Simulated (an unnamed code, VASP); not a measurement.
One calculation of Ag, two programs

Contents of INCAR:

```
PREC = Accurate ; ENCUT = 520
EDIFF = 1E-7 ; ISMEAR = -1
SIGMA = 0.05 ; LREAL = False
LASPH = True ; NELM = 60
ALGO = Normal ; ISIF = 2
LWAVE = False ; LCHARG = False
LDIPOL = True ; IDIPOL = 3
DIPOL = 0.5 0.5 0.500 ; GGA = PS
NBANDS = 30
```

KPOINTS

```
Automatic mesh
0
Gamma
  14 10 1
```

POSCAR

```
Ag
1.0
    2.8669514106      0.0000000000      0.0000000000
    0.0000000000      4.0544815675      0.0000000000
    0.0000000000      0.0000000000     20.3004000000
Ag
4
Direct
    0.2500000000      0.2500000000      0.3940802369
    0.7500000000      0.7500000000      0.4646934120
    0.2500000000      0.2500000000      0.5353065875
    0.7500000000      0.7500000000      0.6059197631
```

Input for the unnamed code:

```yaml
crystal:
  lattice:
    - [2.8669514106, 0.0, 0.0]
    - [0.0, 4.0544815675, 0.0]
    - [0.0, 0.0, 20.3004]
  atoms:
    - { symbol: Ag, position: [0.25, 0.25, 0.3940802369] }
    - { symbol: Ag, position: [0.75, 0.75, 0.464693412] }
    - { symbol: Ag, position: [0.25, 0.25, 0.5353065875] }
    - { symbol: Ag, position: [0.75, 0.75, 0.6059197631] }
kpoints:
  mp_grid: { grid: [14, 10, 1] }
scf:
  occupations: { method: fermi_dirac, width: 0.05 }
hamiltonian:
  xc: pbesol
  pseudopotentials: { kind: all_electron, lapw: { basis_error: 0.001 } }
output:
  forces: true
  stress: true
  eigenvalues: true
  populations: true
  dos: { projected: true, de: 0.2, e_range: [-14, 8] }
efield:
  axis: 3
  amplitude: 0
  dipole_correction: true
```

Alike in both runs: task single point; functional PBEsol; k mesh 14 × 10 × 1; occupations fermi-dirac, width 0.05 eV; no spin polarisation.

|  | VASP | unnamed code |
| --- | --- | --- |
| version | VASP 6.6.1 | unnamed code |
| potentials or method | VASP PAW PBE potentials, release 64 (Ag), cutoff 520 eV | all-electron LAPW, scalar-relativistic |

|  | VASP | unnamed code | unnamed code less VASP |
| --- | --- | --- | --- |
| rms of the force components (eV/Å) | 0.197 | 0.197 | -0.0007 |

VASP's potentials were made for PBE, not for PBEsol. Atom by atom the forces differ by 0.003 eV/Å (rms over components). The unnamed code ran all-electron here, and VASP with PAW potentials.

Time and hardware:

|  | unnamed code | VASP |
| --- | --- | --- |
| wall time | 172 s | not given |
| run on | 1 thread | 1 core |
| processor | Intel Xeon Platinum 8488C (Sapphire Rapids) | AMD EPYC 9R45 (Zen 5) |
| launch command | `dft run input.yaml --threads 1 --pin off --max-ram 3584MiB --backend cpu --events-out ev --progress --plain --runs-dir out` | `mpirun -np 1 vasp_std > vasp.out` |

Each run was timed once on a host shared with other jobs, which can slow it. A run may also have computed things that aren't shown. The unnamed code was a development build.
